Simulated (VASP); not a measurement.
Runs of VASP 6.6.1 on PaSi2. The structure is that of space group P6/mmm (No. 191), or close to it. The cells are those of the table. 

| level | cell | k mesh | k mesh for the DOS | occupations for the DOS | gap on the mesh (eV) | pressure (GPa) | moment (μB) |
| --- | --- | --- | --- | --- | --- | --- | --- |
| PBE | a = 4.190, b = 4.190, c = 4.537 Å, angles 90.0, 90.0, 120.0°, 3 atoms | 6 × 6 × 4 | - | - | none | -16.3 | 0.76 |
| PBE | a = 4.055, b = 4.055, c = 3.933 Å, angles 90.0, 90.0, 120.0°, 3 atoms | 10 × 10 × 10 | - | - | none | -0.6 | 0.00 |
| r2SCAN | a = 4.050, b = 4.050, c = 3.928 Å, angles 90.0, 90.0, 120.0°, 3 atoms | 10 × 10 × 10 | - | - | none | (a) | 0.00 |
| PBE | a = 4.050, b = 4.050, c = 3.928 Å, angles 90.0, 90.0, 120.0°, 3 atoms | 10 × 10 × 10 | 15 × 15 × 15 | tetrahedron | - | - | 0.00 |

Alike in all rows: task single point; potentials or basis VASP PAW PBE potentials, release 64 (Pa, Si); spin collinear; cutoff (eV) 520; smearing gaussian 0.05 eV.

Problem. Fill in the values left out.

Solution. (a) -1.4.

Caveats: spin-orbit coupling is left out, which moves the levels of the heavy elements; the stress differs along the axes, from -22 to -13 GPa (at least some runs); the PAW data sets were made with another functional, which shifts forces and pressure a little (at least some runs).

A k mesh can miss the band edges, and the runs leave out spin-orbit coupling on Pa.

A gap of «none» marks levels without a gap at the run's occupations.

Timing: 4 timed runs behind this (inputs of 3 atoms) took 32 s to 5.7 min of wall time each, on one MPI rank of Intel Xeon 6975P-C (Granite Rapids). Among them: PBE single point (2 runs), 32 s to 1.7 min each; r2SCAN single point, 5.7 min. Launch command: `mpirun -np 1 vasp_std > vasp.out`. Each time covers all that its run computed. The hosts were shared, so the times are rough.
